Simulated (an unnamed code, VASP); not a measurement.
# BN: VASP beside the unnamed code

```xyz
4
Lattice="2.5061 0.0000 0.0000 -1.2531 2.1704 0.0000 0.0000 0.0000 6.5924" Properties=species:S:1:pos:R:3 pbc="T T T"
B    -0.1444    0.0640    3.2962
B     0.1447    1.4695    0.0000
N     0.1440   -0.0174    0.0000
N     1.1089    0.6741    3.2962
```

Change from the starting cell: mode 4 frozen in at -0.145 Å and mode 10 at +0.064 Å (largest displacements).

Alike in both runs: task single point; functional PBE; dispersion D3(BJ); k mesh 12 × 12 × 4; occupations methfessel-paxton of order 1, width 0.05 eV; no spin polarisation.

```csv
,VASP,unnamed code
version,VASP 6.6.1,unnamed code
potentials or method,"VASP PAW PBE potentials, release 64 (B, N)","scalar-relativistic, plane waves, PAW"
plane-wave cutoff (eV),520,520
valence electrons in the cell,16,16
```

|  | VASP | unnamed code | unnamed code less VASP |
| --- | --- | --- | --- |
| gap on the k mesh at the Fermi level (eV) | 3.73 | 3.73 | +0.008 |
| least direct gap on the mesh (eV) | 4.10 | 4.10 | +0.006 |
| pressure (GPa) | 2.5 | 2.5 | -0.01 |
| traceless stress, the component that is largest in VASP (GPa) | 8.95 | 8.87 | -0.088 |
| rms of the force components (eV/Å) | 1.699 | 1.701 | +0.0024 |

Atom by atom the forces differ by 0.003 eV/Å (rms over components).

Run times:

- unnamed code: 11 s of wall time on 1 thread of an Arm Neoverse V1, started by `dft run input.yaml --threads 1 --pin off --max-ram 2048MiB --backend cpu --events-out ev --progress --plain --runs-dir out`.

Each run was timed once on a host shared with other jobs, which can slow it. A time includes anything else that the run computed. The unnamed code was a development build.
